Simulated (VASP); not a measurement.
CoSn: single point with PBE

Crystal: CoSn.

```
CELL_PARAMETERS angstrom
5.28741 0.00000 0.00000
-2.64370 4.57903 0.00000
0.00000 0.00000 4.25723
ATOMIC_POSITIONS crystal
Co 0.00000 0.50000 0.00000
Co 0.50000 0.50000 0.00000
Co 0.50000 0.00000 0.00000
Sn 0.66667 0.33333 0.50000
Sn 0.33333 0.66667 0.50000
Sn 0.00000 0.00000 0.00000
```

```json
{"Program": "VASP 6.6.1", "Task": "single point", "Functional": "PBE", "Potentials or basis": "VASP PAW PBE potentials, release 64 (Co, Sn_d)", "Cutoff": "520 eV", "k mesh": "9 × 9 × 8", "Occupations": "fermi-dirac, width 0.15 eV", "Spin": "no spin polarisation", "Dipole correction": "no", "Further INCAR settings": "ALGO = Fast; EDIFF = 1e-06; NBANDS = 44"}
```

- Pressure: -0.1 GPa
- Band gap on the k mesh: zero (an odd number of electrons rules out a gap without spin polarisation)

Stress tensor (GPa, compression positive):
```
-0.05  0.00  0.00
 0.00 -0.05  0.00
 0.00  0.00 -0.15
```

Levels at points of the mesh, in eV from the Fermi level:
| k point | band 30 | band 31 | band 32 | band 33 | band 34 | band 35 | band 36 | band 37 | band 38 | band 39 |
| --- | --- | --- | --- | --- | --- | --- | --- | --- | --- | --- |
| (0.00, 0.00, 0.00) | -0.57 | -0.57 | -0.54 | -0.49 | -0.49 | 0.37 | 0.47 | 1.24 | 1.24 | 2.75 |
| (0.00, 0.00, 0.50) | -1.01 | -1.01 | -0.59 | -0.57 | -0.57 | -0.53 | -0.53 | -0.15 | 0.37 | 1.05 |

Wall time 4.9 min on 1 thread of Intel(R) Xeon(R) Platinum 8488C (Sapphire Rapids) (shared host), peak memory 0.36 GiB.

Caveat: spin-orbit coupling is left out, which moves the levels of the heavy elements; the run has no spin polarisation. Spin polarisation is off, so any magnetic state and its effect on volume and gap are missing.
